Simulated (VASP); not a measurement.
# WSe2 in VASP: single point with r2SCAN+rVV10

Aim: the single point of WSe2 with r2SCAN+rVV10.

Program: VASP 6.6.1. These are calculated values, not measurements. Logs are shortened: lines on timing, memory, paths and dates and some standing lists are left out, and cuts for length are marked.

**1. The cell of the first run**

The cell holds a slab with vacuum, 3 atoms: a = 3.268 Å, b = 3.268 Å, c = 24.760 Å, α = 90.00°, β = 90.00°, γ = 120.00°.

**2. Single point, r2SCAN+rVV10**

POSCAR reads:

```
WSe2
1.0
    3.2676534584      0.0000000000      0.0000000000
   -1.6338267292      2.8298709058      0.0000000000
    0.0000000000      0.0000000000     24.7600000000
Se W
2 1
Direct
    0.6666666667      0.3333333333      0.2916385132
    0.6666666667      0.3333333333      0.4270362318
    0.3333333333      0.6666666667      0.3593196994
```

INCAR.step1 reads:

```
SYSTEM = WSe2
ALGO = Normal
DIPOL = 0.5 0.5 0.359
EDIFF = 1E-5
ENCUT = 440
GGA = PE
GGA_COMPAT = .FALSE.
IDIPOL = 3
ISMEAR = 0
LASPH = .TRUE.
LCHARG = .FALSE.
LDIPOL = .TRUE.
LREAL = .FALSE.
LWAVE = .TRUE.
NBANDS = 20
NELM = 120
NELMDL = -8
PREC = Accurate
SIGMA = 0.04
```

INCAR.step2 reads:

```
SYSTEM = WSe2
ALGO = Normal
BPARAM = 11.95
CPARAM = 0.0093
DIPOL = 0.5 0.5 0.359
EDIFF = 1E-6
ENCUT = 440
GGA_COMPAT = .FALSE.
IDIPOL = 3
ISIF = 2
ISMEAR = 0
ISTART = 1
IVDW_NL = 2
LASPH = .TRUE.
LCHARG = .FALSE.
LDIPOL = .TRUE.
LMIXTAU = .TRUE.
LREAL = .FALSE.
LUSE_VDW = .TRUE.
LWAVE = .FALSE.
METAGGA = R2SCAN
NBANDS = 20
NELM = 120
PREC = Accurate
SIGMA = 0.04
```

KPOINTS reads:

```
k-points
0
G
  12 12 1
  0 0 0
```

Potentials or basis: VASP PAW PBE potentials, release 64 (Se, W_sv).

Launch:

```sh
$ cat potpaw_PBE.64/Se/POTCAR potpaw_PBE.64/W_sv/POTCAR > POTCAR
$ cp INCAR.step1 INCAR
$ mpirun -np 1 vasp_std > vasp.out
$ cp INCAR.step2 INCAR
$ mpirun -np 1 vasp_std > vasp.out
```

OUTCAR:

```text
SYSTEM = WSe2
   BPARAM = 11.95
   EDIFF = 1E-6
   ENCUT = 440
   ISIF = 2
   ISMEAR = 0
   ISTART = 1
   IVDW_NL = 2
   LASPH = .TRUE.
   LREAL = .FALSE.
   METAGGA = R2SCAN
   NELM = 120
   PREC = Accurate

 ion  position               nearest neighbor table
   1  0.667  0.333  0.292-   3 2.52   3 2.52   3 2.52
   2  0.667  0.333  0.427-   3 2.52   3 2.52   3 2.52
   3  0.333  0.667  0.359-   1 2.52   1 2.52   1 2.52   2 2.52   2 2.52   2 2.52

  LATTYP: Found a hexagonal cell.
 ALAT       =     3.2676534584
 C/A-ratio  =     7.5773028919

  Lattice vectors:

 A1 = (   3.2676534584,   0.0000000000,   0.0000000000)
 A2 = (  -1.6338267292,   2.8298709058,   0.0000000000)
 A3 = (   0.0000000000,   0.0000000000,  24.7600000000)

Analysis of symmetry for initial positions (statically):
=====================================================================
 Subroutine PRICEL returns:
 Original cell was already a primitive cell.

 Routine SETGRP: Setting up the symmetry group for a
 hexagonal supercell.

 Subroutine GETGRP returns: Found  6 space group operations
 (whereof  6 operations were pure point group operations)
 out of a pool of 24 trial point group operations.

The static configuration has the point symmetry C_3v.

Analysis of symmetry for dynamics (positions and initial velocities):
=====================================================================
 Subroutine PRICEL returns:
 Original cell was already a primitive cell.

 Routine SETGRP: Setting up the symmetry group for a
 hexagonal supercell.

 Subroutine GETGRP returns: Found  6 space group operations
 (whereof  6 operations were pure point group operations)
 out of a pool of 24 trial point group operations.

The dynamic configuration has the point symmetry C_3v.

 Subroutine INISYM returns: Found  6 space group operations
 (whereof  6 operations are pure point group operations),
 and found     1 'primitive' translations

----------------------------------------------------------------------------------------

                                     Primitive cell

  volume of cell :     228.9566

  direct lattice vectors                    reciprocal lattice vectors
     3.267653458  0.000000000  0.000000000     0.306030004  0.176686505  0.000000000
    -1.633826729  2.829870906  0.000000000     0.000000000  0.353373010  0.000000000
     0.000000000  0.000000000 24.760000000     0.000000000  0.000000000  0.040387722

  length of vectors
     3.267653458  3.267653458 24.760000000     0.353373010  0.353373010  0.040387722

  position of ions in fractional coordinates (direct lattice)
     0.666666667  0.333333333  0.291638513
     0.666666667  0.333333333  0.427036232
     0.333333333  0.666666667  0.359319699

  ion indices of the primitive-cell ions
   primitive index   ion index
                 1           1
                 2           2
                 3           3

----------------------------------------------------------------------------------------

 KPOINTS: k-points

Automatic generation of k-mesh.
 Grid dimensions read from file:
 generate k-points for:   12   12    1

 Generating k-lattice:

  Cartesian coordinates                     Fractional coordinates (reciprocal lattice)
     0.025502500  0.014723875  0.000000000     0.083333333 -0.000000000  0.000000000
     0.000000000  0.029447751  0.000000000     0.000000000  0.083333333  0.000000000
     0.000000000  0.000000000  0.040387722     0.000000000  0.000000000  1.000000000

  Length of vectors
     0.029447751  0.029447751  0.040387722

  Shift w.r.t. Gamma in fractional coordinates (k-lattice)
     0.000000000  0.000000000  0.000000000

 Subroutine IBZKPT returns following result:
 ===========================================

 Found     19 irreducible k-points:

 Following reciprocal coordinates:
            Coordinates               Weight
  0.000000  0.000000  0.000000      1.000000
  0.083333  0.000000  0.000000      6.000000
  0.166667  0.000000  0.000000      6.000000
  0.250000 -0.000000  0.000000      6.000000
  0.333333  0.000000  0.000000      6.000000
  0.416667  0.000000  0.000000      6.000000
[... 11 lines left out ...]
  0.333333  0.250000  0.000000     12.000000
  0.333333  0.333333  0.000000      2.000000
   k-points           NKPTS =     19   k-points in BZ     NKDIM =     19   number of bands    NBANDS=     20
   number of dos      NEDOS =    301   number of ions     NIONS =      3
   total plane-waves  NPLWV = 103680
   dimension x,y,z NGX =    24 NGY =   24 NGZ =  180
   dimension x,y,z NGXF=    48 NGYF=   48 NGZF=  360
   ions per type =               2   1
   NGX,Y,Z   is equivalent  to a cutoff of  12.21, 12.21, 12.09 a.u.
   NGXF,Y,Z  is equivalent  to a cutoff of  24.42, 24.42, 24.17 a.u.
 SYSTEM =  WSe2
   PREC   = accura    normal or accurate (medium, high low for compatibility)
   ISTART =      1    job   : 0-new  1-cont  2-samecut
   ICHARG =      0    charge: 1-file 2-atom 10-const
   ISPIN  =      1    spin polarized calculation?
   LNONCOLLINEAR =      F non collinear calculations
   LSORBIT =      F    spin-orbit coupling
   LASPH  =      T    aspherical Exc in radial PAW
   ENCUT  =  440.0 eV  32.34 Ry    5.69 a.u.   5.59  5.59 42.35*2*pi/ulx,y,z
   NELM   =    120;   NELMIN=  2; NELMDL=  0     # of ELM steps
   EDIFF  = 0.1E-05   stopping-criterion for ELM
   LREAL  =      F    real-space projection
   EDIFFG = 0.1E-04   stopping-criterion for IOM
   NSW    =      0    number of steps for IOM
   IBRION =     -1    ionic relax: 0-MD 1-quasi-New 2-CG
   NFREE  =      0    steps in history (QN), initial steepest desc. (CG)
   ISIF   =      2    stress and relaxation
   ISYM   =      2    0-nonsym 1-usesym 2-fastsym
   POTIM  = 0.5000    time-step for ionic-motion
   TEBEG  =    0.0;   TEEND  =   0.0 temperature during run
   PSTRESS=    0.0 pullay stress
   NELECT =      26.0000    total number of electrons
   NUPDOWN=      -1.0000    fix difference up-down
   EMIN   =  10.00;   EMAX   =-10.00  energy-range for DOS
   EFERMI =   0.00;   METHOD = LEGACY
   ISMEAR =     0;   SIGMA  =   0.04  broadening in eV -4-tet -1-fermi 0-gaus
   EFERMI_NEDOS =   21; number of points for ismear=-14 and -15
   IALGO  =     38    algorithm
   IMIX   =      4    mixing-type and parameters
     AMIX     =   0.40;   BMIX     =  1.00
     AMIX_MAG =   1.60;   BMIX_MAG =  1.00
  volume/ion in A,a.u.               =      76.32       515.03
  Fermi-wavevector in a.u.,A,eV,Ry     =   0.792772  1.498121  8.551087  0.628487
  Thomas-Fermi vector in A             =   1.898576
   LORBIT       =      0    0 simple, 1 ext, 2 COOP (PROOUT), +10 PAW based schemes
   METAGGA = R2SCAN    functional components
   LHFCALC =     F    Hartree Fock is set to
   AEXX    =    0.0000 exact exchange contribution
   IVDW_NL    =     2    kernel type
   BPARAM     =11.9500
   IVDW    =     0    specifies the selected vdW correction
   LEPSILON=     F    determine dielectric tensor
   LRPA    =     F    only Hartree local field effects (RPA)
 non-spin polarized calculation
 Gauss-broadening in eV      SIGMA  =   0.04
  energy-cutoff  :      440.00
  volume of cell :      228.96
 maximum number of plane-waves:      4861
 NGX is ok and might be reduce to    24
   NGX = 11   NGY = 11   NGZ = 85

 number of electron      25.9999998 magnetization

 dipolmoment           0.000000      0.000000     -0.000041 electrons x Angstroem

 Free energy of the ion-electron system (eV)
  ---------------------------------------------------
  ext. energy  EPLUGINS =         0.00000000
  ---------------------------------------------------
  free energy    TOTEN  =       -81.05246415 eV

  energy without entropy =      -81.05246415  energy(sigma->0) =      -81.05246415

 E-fermi :  -2.1955     XC(G=0):  -3.3353

 val. band max:       -2.3614497126   @ k =   0.3333   0.3333   0.0000
 cond. band min:      -0.5336038895   @ k =   0.1667   0.1667   0.0000
 fundamental gap:      1.8278458231
 Fermi energy:        -2.1954880558

 k-point     1 :       0.0000    0.0000    0.0000
  band No.  band energies     occupation
      1     -78.3013      2.00000
      2     -41.9156      2.00000
      3     -41.7638      2.00000
      4     -41.7638      2.00000
      5     -17.9036      2.00000
      6     -16.5479      2.00000
[... 12 lines left out ...]
     19       2.8910      0.00000
     20       3.0942      0.00000

 k-point     2 :       0.0833    0.0000    0.0000
  band No.  band energies     occupation
      1     -78.3004      2.00000
      2     -41.9121      2.00000
      3     -41.7821      2.00000
      4     -41.7680      2.00000
      5     -17.7904      2.00000
      6     -16.4912      2.00000
[... 12 lines left out ...]
     19       3.0294      0.00000
     20       3.2787      0.00000

 k-point     3 :       0.1667    0.0000    0.0000
  band No.  band energies     occupation
      1     -78.2980      2.00000
      2     -41.9023      2.00000
      3     -41.8320      2.00000
      4     -41.7797      2.00000
      5     -17.4658      2.00000
      6     -16.3290      2.00000
[... 12 lines left out ...]
     19       3.4278      0.00000
     20       3.7012      0.00000

 k-point     4 :       0.2500   -0.0000    0.0000
  band No.  band energies     occupation
      1     -78.2947      2.00000
      2     -41.8994      2.00000
      3     -41.8889      2.00000
      4     -41.7956      2.00000
      5     -16.9766      2.00000
      6     -16.0871      2.00000
[... 12 lines left out ...]
     19       4.0542      0.00000
     20       4.3106      0.00000

 k-point     5 :       0.3333    0.0000    0.0000
  band No.  band energies     occupation
      1     -78.2914      2.00000
      2     -41.9661      2.00000
      3     -41.8755      2.00000
      4     -41.8114      2.00000
      5     -16.4119      2.00000
      6     -15.8154      2.00000
[... 12 lines left out ...]
     19       4.7424      0.00000
     20       4.7971      0.00000

 k-point     6 :       0.4167    0.0000    0.0000
  band No.  band energies     occupation
      1     -78.2890      2.00000
      2     -42.0143      2.00000
      3     -41.8657      2.00000
      4     -41.8230      2.00000
      5     -15.9247      2.00000
      6     -15.5917      2.00000
[... 12 lines left out ...]
     19       5.0794      0.00000
     20       5.1735      0.00000

 k-point     7 :       0.5000   -0.0000    0.0000
  band No.  band energies     occupation
      1     -78.2881      2.00000
      2     -42.0319      2.00000
      3     -41.8621      2.00000
      4     -41.8272      2.00000
      5     -15.7233      2.00000
      6     -15.5032      2.00000
[... 12 lines left out ...]
     19       5.2622      0.00000
     20       5.3632      0.00000
[... 162 lines left out ...]
 k-point    15 :       0.3333    0.1667    0.0000
  band No.  band energies     occupation
      1     -78.2881      2.00000
      2     -41.9983      2.00000
      3     -41.8621      2.00000
      4     -41.8618      2.00000
      5     -15.7566      2.00000
      6     -15.4975      2.00000
[... 12 lines left out ...]
     19       5.7417      0.00000
     20       5.9992      0.00000

 k-point    16 :       0.4167    0.1667    0.0000
  band No.  band energies     occupation
      1     -78.2874      2.00000
      2     -42.0100      2.00000
      3     -41.8691      2.00000
      4     -41.8590      2.00000
      5     -15.5795      2.00000
      6     -15.4161      2.00000
[... 12 lines left out ...]
     19       6.1359      0.00000
     20       6.4953      0.00000

 k-point    17 :       0.2500    0.2500    0.0000
  band No.  band energies     occupation
      1     -78.2882      2.00000
      2     -41.9824      2.00000
      3     -41.8780      2.00000
      4     -41.8621      2.00000
      5     -15.7674      2.00000
      6     -15.4955      2.00000
[... 12 lines left out ...]
     19       5.5328      0.00000
     20       6.0024      0.00000

 k-point    18 :       0.3333    0.2500    0.0000
  band No.  band energies     occupation
      1     -78.2869      2.00000
      2     -41.9856      2.00000
      3     -41.9050      2.00000
      4     -41.8572      2.00000
      5     -15.4961      2.00000
      6     -15.3637      2.00000
[... 12 lines left out ...]
     19       5.1999      0.00000
     20       6.6306      0.00000

 k-point    19 :       0.3333    0.3333    0.0000
  band No.  band energies     occupation
      1     -78.2865      2.00000
      2     -41.9643      2.00000
      3     -41.9376      2.00000
      4     -41.8554      2.00000
      5     -15.3981      2.00000
      6     -15.3118      2.00000
[... 12 lines left out ...]
     19       4.5226      0.00000
     20       6.8997      0.00000

------------------------ aborting loop because EDIFF is reached ----------------------------------------

 vacuum level on the upper side and lower side of the slab       (xc-potential included)        -0.057        -0.050

  FORCE on cell =-STRESS in cart. coord.  units (eV):
  Direction    XX          YY          ZZ          XY          YZ          ZX
  --------------------------------------------------------------------------------------
  -------------------------------------------------------------------------------------
  Total        1.1473473      1.1473473      0.2328177     -0.0000000      0.0000000      0.0000000
  in kB        8.0288290      8.0288290      1.6291962     -0.0000000      0.0000000      0.0000000
  external PRESSURE =       5.8956181 kB  Pullay stress =       0.0000000 kB

 VOLUME and BASIS-vectors are now :
 -----------------------------------------------------------------------------
  energy-cutoff  :      440.00
  volume of cell :      228.96
      direct lattice vectors                 reciprocal lattice vectors
     3.267653458  0.000000000  0.000000000     0.306030004  0.176686505  0.000000000
    -1.633826729  2.829870906  0.000000000     0.000000000  0.353373010  0.000000000
     0.000000000  0.000000000 24.760000000     0.000000000  0.000000000  0.040387722

 POSITION                                       TOTAL-FORCE (eV/Angst)
 -----------------------------------------------------------------------------------
      1.63383      0.94329      7.22097        -0.000000      0.000000     -0.084715
      1.63383      0.94329     10.57342        -0.000000      0.000000      0.071527
     -0.00000      1.88658      8.89676         0.000000     -0.000000      0.013188
 -----------------------------------------------------------------------------------
    total drift:                                0.000000     -0.000000     -0.000395

  FREE ENERGIE OF THE ION-ELECTRON SYSTEM (eV)
  ---------------------------------------------------
  free  energy   TOTEN  =       -81.0524641537 eV

  energy  without entropy=      -81.0524641537  energy(sigma->0) =      -81.05246415

 vacuum level on the upper side and lower side of the slab         2.893         2.898
```

Wall time 7.5 min (1 thread of Intel Xeon 8259CL, shared host); peak memory 0.74 GiB.

Results:

| Property | Result |
| --- | --- |
| Free energy | -81.0525 eV |
| Largest force | 0.085 eV/Å |
| Band gap on the k mesh | 1.83 eV (least direct gap 1.83 eV) |

Forces in eV/Å, atoms in the order of the input:
```
Se   0.000  0.000 -0.085
Se   0.000  0.000  0.072
W    0.000  0.000  0.013
```

Levels at points of the mesh, in eV from the valence-band top:
| k point | band 9 | band 10 | band 11 | band 12 | band 13 | band 14 | band 15 | band 16 | band 17 | band 18 |
| --- | --- | --- | --- | --- | --- | --- | --- | --- | --- | --- |
| (0.00, 0.00, 0.00) | -2.46 | -2.42 | -1.26 | -1.26 | -0.43 | 3.22 | 3.22 | 3.37 | 3.37 | 4.90 |
| (0.50, 0.00, 0.00) | -4.44 | -3.16 | -2.36 | -1.09 | -0.97 | 2.69 | 3.02 | 4.09 | 4.72 | 4.89 |

Caveat: the PAW data sets were made with another functional, which shifts forces and pressure a little; spin-orbit coupling is left out, which moves the levels of the heavy elements.
